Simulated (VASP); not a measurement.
# Be2Co (P6mm) in VASP: a series of runs

Runs on Be2Co. Level: PBE. Tasks: relaxation of cell and atoms, single point.

All numbers are computed with VASP 6.6.1; they aren't measurements. Logs are shortened: lines on timing, memory, paths and dates and some standing lists are left out, and cuts for length are marked.

## Step 1: The cell of the first run

It takes space group P6mm (No. 183, hexagonal). Conventional cell: a = 2.729 Å, b = 2.729 Å, c = 4.207 Å, α = 90.00°, β = 90.00°, γ = 120.00°. Within 2.1 Å of Be (site symmetry 3m) lie 3 Be at 1.58 Å and 3 Co at 1.88 Å. Within 2.5 Å of Co (site symmetry 6mm) lie 6 Be at 1.88 Å.

The cell was generated, and may not be a known phase.

## Step 2: Relaxation of cell and atoms, PBE, collinear spin, ferromagnetic start

The input, INCAR:

```
SYSTEM = Be2Co
PREC = Accurate ; ENCUT = 600
EDIFF = 1E-7 ; ISMEAR = 0
SIGMA = 0.1 ; LREAL = .False.
LASPH = .True. ; NELM = 200
ALGO = Normal ; ISIF = 3
LWAVE = .False. ; LCHARG = .False.
ISPIN = 2 ; MAGMOM = 0 0 3
LORBIT = 11 ; LMAXMIX = 4
GGA = PE ; IBRION = 2
NSW = 90 ; EDIFFG = -0.04
GGA_COMPAT = .False. ; NELMIN = 4
```

The input, KPOINTS:

```
regular mesh
0
Gamma
  6 6 4
  0 0 0
```

The input, POSCAR:

```
Be2Co
1.0
    2.7288388300      0.0000000000      0.0000000000
   -1.3644194100      2.3632437500      0.0000000000
    0.0000000000      0.0000000000      4.2065150300
Be Co
2 1
Direct
    0.3333333300      0.6666666700      0.2261081300
    0.6666666700      0.3333333300      0.2261081300
    0.0000000000      0.0000000000      0.4696102900
```

Potentials or basis: VASP PAW PBE potentials, release 64 (Be, Co).

The run is started by

```bash
> cat potpaw_PBE.64/Be/POTCAR potpaw_PBE.64/Co/POTCAR > POTCAR
> mpirun -np 1 vasp_std > vasp.out
```

OUTCAR:

```text
SYSTEM = Be2Co
   PREC = Accurate
   ENCUT = 600
   EDIFF = 1E-7
   ISMEAR = 0
   LREAL = .False.
   LASPH = .True.
   NELM = 200
   ISIF = 3
   ISPIN = 2
   LORBIT = 11
   GGA = PE
   IBRION = 2
   NSW = 90
   EDIFFG = -0.04
   NELMIN = 4

 ion  position               nearest neighbor table
   1  0.333  0.667  0.226-   2 1.58   2 1.58   2 1.58   3 1.88   3 1.88   3 1.88
   2  0.667  0.333  0.226-   1 1.58   1 1.58   1 1.58   3 1.88   3 1.88   3 1.88
   3  0.000  0.000  0.470-   1 1.88   2 1.88   1 1.88   2 1.88   2 1.88   1 1.88

  LATTYP: Found a hexagonal cell.
 ALAT       =     2.7288388300
 C/A-ratio  =     1.5415036549

  Lattice vectors:

 A1 = (   2.7288388300,   0.0000000000,   0.0000000000)
 A2 = (  -1.3644194100,   2.3632437500,   0.0000000000)
 A3 = (   0.0000000000,   0.0000000000,   4.2065150300)

Analysis of symmetry for initial positions (statically):
=====================================================================
 Subroutine PRICEL returns:
 Original cell was already a primitive cell.

 Routine SETGRP: Setting up the symmetry group for a
 hexagonal supercell.

 Subroutine GETGRP returns: Found 12 space group operations
 (whereof 12 operations were pure point group operations)
 out of a pool of 24 trial point group operations.

The static configuration has the point symmetry C_6v.

Analysis of symmetry for dynamics (positions and initial velocities):
=====================================================================
 Subroutine PRICEL returns:
 Original cell was already a primitive cell.

 Routine SETGRP: Setting up the symmetry group for a
 hexagonal supercell.

 Subroutine GETGRP returns: Found 12 space group operations
 (whereof 12 operations were pure point group operations)
 out of a pool of 24 trial point group operations.

The dynamic configuration has the point symmetry C_6v.

Analysis of structural, dynamic, and magnetic symmetry:
=====================================================================
 Subroutine PRICEL returns:
 Original cell was already a primitive cell.

 Routine SETGRP: Setting up the symmetry group for a
 hexagonal supercell.

 Subroutine GETGRP returns: Found 12 space group operations
 (whereof 12 operations were pure point group operations)
 out of a pool of 24 trial point group operations.

The overall configuration has the point symmetry C_6v.

 Subroutine INISYM returns: Found 12 space group operations
 (whereof 12 operations are pure point group operations),
 and found     1 'primitive' translations

----------------------------------------------------------------------------------------

                                     Primitive cell

  volume of cell :      27.1274

  direct lattice vectors                    reciprocal lattice vectors
     2.728838830  0.000000000  0.000000000     0.366456234  0.211573604  0.000000000
    -1.364419410  2.363243750  0.000000000     0.000000000  0.423147210  0.000000000
     0.000000000  0.000000000  4.206515030     0.000000000  0.000000000  0.237726477

  length of vectors
     2.728838830  2.728838828  4.206515030     0.423147210  0.423147210  0.237726477

  position of ions in fractional coordinates (direct lattice)
     0.333333330  0.666666670  0.226108130
     0.666666670  0.333333330  0.226108130
     0.000000000  0.000000000  0.469610290

  ion indices of the primitive-cell ions
   primitive index   ion index
                 1           1
                 2           2
                 3           3

----------------------------------------------------------------------------------------

 KPOINTS: regular mesh

Automatic generation of k-mesh.
 Grid dimensions read from file:
 generate k-points for:    6    6    4

 Generating k-lattice:

  Cartesian coordinates                     Fractional coordinates (reciprocal lattice)
     0.061076039  0.035262267  0.000000000     0.166666667 -0.000000000  0.000000000
     0.000000000  0.070524535  0.000000000     0.000000000  0.166666667  0.000000000
     0.000000000  0.000000000  0.059431619     0.000000000  0.000000000  0.250000000

  Length of vectors
     0.070524535  0.070524535  0.059431619

  Shift w.r.t. Gamma in fractional coordinates (k-lattice)
     0.000000000  0.000000000  0.000000000

 Subroutine IBZKPT returns following result:
 ===========================================

 Found     21 irreducible k-points:

 Following reciprocal coordinates:
            Coordinates               Weight
  0.000000  0.000000  0.000000      1.000000
  0.166667  0.000000  0.000000      6.000000
  0.333333  0.000000  0.000000      6.000000
  0.500000 -0.000000  0.000000      3.000000
  0.166667  0.166667  0.000000      6.000000
  0.333333  0.166667  0.000000     12.000000
[... 13 lines left out ...]
  0.333333  0.166667  0.500000     12.000000
  0.333333  0.333333  0.500000      2.000000
   k-points           NKPTS =     21   k-points in BZ     NKDIM =     21   number of bands    NBANDS=     12
   number of dos      NEDOS =    301   number of ions     NIONS =      3
   total plane-waves  NPLWV =  20736
   dimension x,y,z NGX =    24 NGY =   24 NGZ =   36
   dimension x,y,z NGXF=    48 NGYF=   48 NGZF=   72
   ions per type =               2   1
   NGX,Y,Z   is equivalent  to a cutoff of  14.62, 14.62, 14.23 a.u.
   NGXF,Y,Z  is equivalent  to a cutoff of  29.24, 29.24, 28.46 a.u.
 SYSTEM =  Be2Co
   PREC   = accura    normal or accurate (medium, high low for compatibility)
   ISTART =      0    job   : 0-new  1-cont  2-samecut
   ICHARG =      2    charge: 1-file 2-atom 10-const
   ISPIN  =      2    spin polarized calculation?
   LNONCOLLINEAR =      F non collinear calculations
   LSORBIT =      F    spin-orbit coupling
   LASPH  =      T    aspherical Exc in radial PAW
   ENCUT  =  600.0 eV  44.10 Ry    6.64 a.u.   5.45  5.45  8.40*2*pi/ulx,y,z
   NELM   =    200;   NELMIN=  4; NELMDL= -5     # of ELM steps
   EDIFF  = 0.1E-06   stopping-criterion for ELM
   LREAL  =      F    real-space projection
   EDIFFG = -.4E-01   stopping-criterion for IOM
   NSW    =     90    number of steps for IOM
   IBRION =      2    ionic relax: 0-MD 1-quasi-New 2-CG
   NFREE  =      1    steps in history (QN), initial steepest desc. (CG)
   ISIF   =      3    stress and relaxation
   ISYM   =      2    0-nonsym 1-usesym 2-fastsym
   POTIM  = 0.5000    time-step for ionic-motion
   TEBEG  =    0.0;   TEEND  =   0.0 temperature during run
   PSTRESS=    0.0 pullay stress
   NELECT =      13.0000    total number of electrons
   NUPDOWN=      -1.0000    fix difference up-down
   EMIN   =  10.00;   EMAX   =-10.00  energy-range for DOS
   EFERMI =   0.00;   METHOD = LEGACY
   ISMEAR =     0;   SIGMA  =   0.10  broadening in eV -4-tet -1-fermi 0-gaus
   EFERMI_NEDOS =   21; number of points for ismear=-14 and -15
   IALGO  =     38    algorithm
   IMIX   =      4    mixing-type and parameters
     AMIX     =   0.40;   BMIX     =  1.00
     AMIX_MAG =   1.60;   BMIX_MAG =  1.00
  volume/ion in A,a.u.               =       9.04        61.02
  Fermi-wavevector in a.u.,A,eV,Ry     =   1.281110  2.420946 22.330455  1.641242
  Thomas-Fermi vector in A             =   2.413499
   LORBIT       =     11    0 simple, 1 ext, 2 COOP (PROOUT), +10 PAW based schemes
   GGA     = PE    functional components
   LHFCALC =     F    Hartree Fock is set to
   AEXX    =    0.0000 exact exchange contribution
   IVDW    =     0    specifies the selected vdW correction
   LEPSILON=     F    determine dielectric tensor
   LRPA    =     F    only Hartree local field effects (RPA)
 conjugate gradient relaxation of ions
 spin polarized calculation
 Gauss-broadening in eV      SIGMA  =   0.10
  energy-cutoff  :      600.00
  volume of cell :       27.13
 maximum number of plane-waves:       929
 NGX is ok and might be reduce to    24

--------------------------------------- Ionic step        1  -------------------------------------------

 number of electron      13.0000002 magnetization       0.0000407

 Free energy of the ion-electron system (eV)
  ---------------------------------------------------
  ext. energy  EPLUGINS =         0.00000000
  ---------------------------------------------------
  free energy    TOTEN  =        -8.17798415 eV

  energy without entropy =       -8.16993682  energy(sigma->0) =       -8.17396049

------------------------ aborting loop because EDIFF is reached ----------------------------------------

  FORCE on cell =-STRESS in cart. coord.  units (eV):
  Direction    XX          YY          ZZ          XY          YZ          ZX
  --------------------------------------------------------------------------------------
  -------------------------------------------------------------------------------------
  Total       21.0244735     21.0244735      3.1469010      0.0000000      0.0000000      0.0000000
  in kB     1241.7291094   1241.7291098    185.8595196      0.0000026      0.0000000      0.0000000
  external PRESSURE =     889.7725796 kB  Pullay stress =       0.0000000 kB
[... 1369 lines left out ...]
 k-point    21 :       0.3333    0.3333    0.5000
  band No.  band energies     occupation
      1       0.5723      1.00000
      2       0.5723      1.00000
      3       1.2918      1.00000
      4       2.5451      1.00000
      5       2.5451      1.00000
      6       3.4268      1.00000
      7       4.9966      0.00000
      8       4.9966      0.00000
      9       6.1518      0.00000
     10       6.1518      0.00000
     11       7.1077      0.00000
     12      16.5021      0.00000

[... ionic steps 4 to 16 ...]

--------------------------------------- Ionic step       17  -------------------------------------------

 number of electron      13.0000001 magnetization      -0.0000237

 number of electron      13.0000001 magnetization       0.0000125
[... 75 lines left out ...]
 number of electron      12.9999996 magnetization      -0.0000015

 number of electron      12.9999996 magnetization       0.0000008

 Free energy of the ion-electron system (eV)
  ---------------------------------------------------
  ext. energy  EPLUGINS =         0.00000000
  ---------------------------------------------------
  free energy    TOTEN  =       -15.36658874 eV

  energy without entropy =      -15.35400096  energy(sigma->0) =      -15.36029485

 E-fermi :   7.9867     XC(G=0): -11.9518

 val. band max:        7.9571053111   @ k =   0.0000   0.0000   0.0000
 cond. band min:       8.0645104863   @ k =   0.3333   0.0000   0.0000
 fundamental gap:      0.1074051752
 Fermi energy:         7.9866805892
[... 663 lines left out ...]
  FREE ENERGIE OF THE ION-ELECTRON SYSTEM (eV)
  ---------------------------------------------------
  free  energy   TOTEN  =       -15.3665887431 eV

  energy  without entropy=      -15.3540009588  energy(sigma->0) =      -15.36029485

 reached required accuracy - stopping structural energy minimisation

 total charge

# of ion       s       p       d       tot
------------------------------------------
    1        0.459   0.744   0.000   1.203
    2        0.459   0.744   0.000   1.203
    3        0.479   0.593   7.406   8.477
--------------------------------------------------
tot          1.398   2.081   7.406  10.884

 magnetization (x)

# of ion       s       p       d       tot
------------------------------------------
    1       -0.000   0.000   0.000   0.000
    2       -0.000   0.000   0.000   0.000
    3        0.000  -0.000   0.000   0.000
--------------------------------------------------
tot         -0.000   0.000   0.000   0.000
```

Wall time 6.1 min (1 thread of Intel Xeon 8481C, shared host); peak memory 0.19 GiB.

What came out:

```yaml
Free_energy: -15.3666 eV
Relaxed_volume: 8.45 Å³/atom
Relaxed_cell: a = 3.501 Å, b = 3.501 Å, c = 2.389 Å, α = 90.00°, β = 90.00°, γ = 120.00°
Space_group_after_relaxing_to_0.1_Å: P6/mmm (No. 191)
Energy_gained_by_relaxing: 2396.2 meV/atom
Ionic_steps: 19
Pressure_after_relaxing: 0.4 GPa
Largest_force_after_relaxing: 0.024 eV/Å
Net_moment: 0.00 μB per cell
Valence_electrons_inside_the_program's_atomic_spheres: Be 1.20; Co 8.48
```

Forces on the atoms (eV/Å):
```
Be   0.000  0.000 -0.012
Be   0.000  0.000 -0.012
Co   0.000  0.000  0.024
```

Stress tensor (GPa, compression positive):
```
0.30 0.00 0.00
0.00 0.30 0.00
0.00 0.00 0.51
```

The path:
| step | energy change (eV) | largest force (eV/Å) | pressure (GPa) | volume (Å³) |
| --- | --- | --- | --- | --- |
| 1 | 0.0000 | 5.6175 | 88.98 | 27.13 |
| 2 | -2.5387 | 2.4464 | -18.28 | 51.03 |
| 3 | -3.5246 | 1.6733 | -3.38 | 38.88 |
| 4 | -3.5220 | 1.8076 | -5.18 | 39.60 |
| 5 | -4.3361 | 1.2404 | -7.38 | 38.92 |
| 6 | -5.0399 | 0.3218 | -10.49 | 37.31 |
| 7 | -5.8184 | 1.7377 | -13.63 | 31.32 |
| 8 | -5.5726 | 1.3454 | -15.37 | 34.74 |
| 9 | -5.7221 | 1.6133 | -15.87 | 33.71 |
| 10 | -6.2721 | 2.2434 | 2.76 | 26.85 |
| 11 | -6.2845 | 2.2278 | -0.63 | 27.47 |
| 12 | -6.7069 | 1.7008 | 1.20 | 26.29 |
| 13 | -7.0226 | 0.3111 | 9.73 | 24.46 |
| 14 | -7.1656 | 0.4615 | -0.40 | 25.52 |
| 15 | -7.1757 | 0.2889 | 1.26 | 25.28 |
| 16 | -7.1757 | 0.3000 | 1.14 | 25.30 |
| 17 | -7.1846 | 0.1494 | 0.03 | 25.43 |
| 18 | -7.1875 | 0.0003 | -1.04 | 25.57 |
| 19 | -7.1886 | 0.0240 | 0.37 | 25.36 |

Final structure:
```yaml
crystal:
  lattice:
    - [3.50093, 0.00000, 0.00000]
    - [-1.75047, 3.03190, 0.00000]
    - [0.00000, 0.00000, 2.38878]
  atoms:
    - { symbol: Be, position: [0.33333, 0.66667, 0.14135] }
    - { symbol: Be, position: [0.66667, 0.33333, 0.14135] }
    - { symbol: Co, position: [0.00000, 0.00000, 0.63913] }
```

Levels at points of the mesh, in eV from the Fermi level:
Spin up:
```csv
k point,band 4,band 5,band 6,band 7,band 8,band 9
"(0.00, 0.00, 0.00)",-2.63,-0.03,-0.03,4.10,4.10,4.45
"(0.50, 0.00, 0.00)",-1.65,-0.98,-0.96,-0.26,-0.06,6.53
"(0.00, 0.00, 0.50)",-2.34,-1.09,-1.09,1.79,4.47,4.47
"(0.50, 0.00, 0.50)",-2.07,-1.61,-0.51,-0.08,3.51,4.25
```
Spin down:
| k point | band 4 | band 5 | band 6 | band 7 | band 8 | band 9 |
| --- | --- | --- | --- | --- | --- | --- |
| (0.00, 0.00, 0.00) | -2.63 | -0.03 | -0.03 | 4.10 | 4.10 | 4.45 |
| (0.50, 0.00, 0.00) | -1.65 | -0.98 | -0.96 | -0.26 | -0.06 | 6.53 |
| (0.00, 0.00, 0.50) | -2.34 | -1.09 | -1.09 | 1.79 | 4.47 | 4.47 |
| (0.50, 0.00, 0.50) | -2.07 | -1.61 | -0.51 | -0.08 | 3.51 | 4.25 |

Caveat: the k points lie up to 0.66 Å⁻¹ apart in the final cell; the moments typed at the start vanished in this run; a cell axis changed by over 15 % at a fixed basis, so the end point is rough.

## Step 3: Single point, PBE, collinear spin, ferromagnetic start

The input, INCAR:

```
SYSTEM = Be2Co
PREC = Accurate
ENCUT = 600
EDIFF = 1E-6
ISMEAR = 0
SIGMA = 0.1
LREAL = .FALSE.
LASPH = .TRUE.
NELM = 200
ALGO = Normal
ISIF = 2
LWAVE = .FALSE.
LCHARG = .FALSE.
ISPIN = 2
MAGMOM = 0 0 3
LORBIT = 11
LMAXMIX = 4
GGA = PE
NBANDS = 18
GGA_COMPAT = .FALSE.
```

The input, KPOINTS:

```
Automatic mesh
0
G
  6 6 4
  0 0 0
```

POSCAR is that of step 2.

Potentials or basis: VASP PAW PBE potentials, release 64 (Be, Co).

The run is started by

```bash
> cat potpaw_PBE.64/Be/POTCAR potpaw_PBE.64/Co/POTCAR > POTCAR
> mpirun -np 1 vasp_std > vasp.out
```

Wall time 26 s (1 thread of Intel Xeon 8481C, shared host); peak memory 0.18 GiB.

It converged, with:

```yaml
Free_energy: -8.1780 eV
Pressure: 88.9 GPa
Largest_force: 5.618 eV/Å
Net_moment: 0.00 μB per cell
```

Forces in eV/Å, atoms in the order of the input:
```
Be   0.000  0.000 -2.809
Be   0.000  0.000 -2.809
Co   0.000  0.000  5.618
```

Stress tensor (GPa, compression positive):
```
124.07   0.00   0.00
  0.00 124.07   0.00
  0.00   0.00  18.48
```

Levels at points of the mesh, in eV from the Fermi level:
Spin up:
```csv
k point,band 2,band 3,band 4,band 5,band 6,band 7,band 8,band 9,band 10,band 11
"(0.00, 0.00, 0.00)",-5.39,-2.98,-2.98,-1.51,-1.51,0.81,1.08,6.61,6.61,12.34
"(0.50, 0.00, 0.00)",-5.02,-3.32,-3.10,-1.36,-0.55,0.02,1.70,3.12,6.32,7.14
"(0.00, 0.00, 0.50)",-6.39,-2.96,-2.96,-1.62,-1.54,-1.54,6.55,6.55,6.56,12.74
"(0.50, 0.00, 0.50)",-5.07,-3.28,-3.17,-1.23,-0.55,-0.42,1.27,3.42,3.55,12.32
```
Spin down:
```tsv
k point	band 2	band 3	band 4	band 5	band 6	band 7	band 8	band 9	band 10	band 11
(0.00, 0.00, 0.00)	-5.39	-2.97	-2.97	-1.51	-1.51	0.81	1.08	6.61	6.61	12.34
(0.50, 0.00, 0.00)	-5.02	-3.32	-3.10	-1.36	-0.55	0.02	1.70	3.12	6.32	7.14
(0.00, 0.00, 0.50)	-6.39	-2.96	-2.96	-1.62	-1.54	-1.54	6.55	6.55	6.56	12.74
(0.50, 0.00, 0.50)	-5.07	-3.28	-3.17	-1.23	-0.55	-0.42	1.27	3.42	3.55	12.32
```

Caveat: the k points lie up to 0.44 Å⁻¹ apart; the moments typed at the start vanished in this run; forces of over 1 eV/Å act on the atoms, so gaps and moduli don't describe the material at rest.
